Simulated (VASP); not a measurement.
Input of a VASP 6.6.1 run:

POSCAR

```
TaN
1.0
    0.0000000000      2.3665051011      2.3665051011
    2.3665051011      0.0000000000      2.3665051011
    4.7330102022      4.7330102022      0.0000000000
Ta N
2 2
Direct
    0.0000000000      0.0000000000      0.0000000000
    0.0000000000      0.0000000000      0.5000000000
    0.2500000000      0.2500000000      0.1250000000
    0.2500000000      0.2500000000      0.6250000000
```

Contents of INCAR.step1:

```
PREC = Accurate
ENCUT = 660
ISMEAR = 0
SIGMA = 0.05
LREAL = False
LASPH = True
NELM = 200
ISPIN = 2
MAGMOM = 2 -2 0 0
LMAXMIX = 4
NBANDS = 28
GGA = PE
ALGO = Normal
EDIFF = 1E-5
LWAVE = True
LCHARG = False
GGA_COMPAT = False
```

INCAR.step2

```
PREC = Accurate
ENCUT = 660
EDIFF = 1E-6
ISMEAR = 0
SIGMA = 0.05
LREAL = False
LASPH = True
NELM = 200
ALGO = Normal
ISIF = 2
LWAVE = False
LCHARG = False
ISPIN = 2
MAGMOM = 2 -2 0 0
LORBIT = 11
LMAXMIX = 4
METAGGA = R2SCAN
LMIXTAU = True
NBANDS = 28
ISTART = 1
GGA_COMPAT = False
```

File KPOINTS:

```
regular mesh
0
Gamma
  12 12 6
```

Potentials or basis: VASP PAW PBE potentials, release 64 (Ta_pv, N).

Run with:

```sh
$ cat potpaw_PBE.64/Ta_pv/POTCAR potpaw_PBE.64/N/POTCAR > POTCAR
$ cp INCAR.step1 INCAR
$ mpirun -np 1 vasp_std > vasp.out
$ cp INCAR.step2 INCAR
$ mpirun -np 1 vasp_std > vasp.out
```

Problem. Predict the pressure.

Solution. 1.2 GPa.

Problem. What does it give for the band gap on the k mesh?

Solution. Zero (filled and empty bands overlap).

Caveat: the PAW data sets were made with another functional, which shifts forces and pressure a little; spin-orbit coupling is left out, which moves the levels of the heavy elements.

Time and hardware: the r2SCAN single point behind this (4 atoms in its input) took 37 min on one MPI rank of virtual AMD Turin. The host was shared with other jobs, which can slow a run.
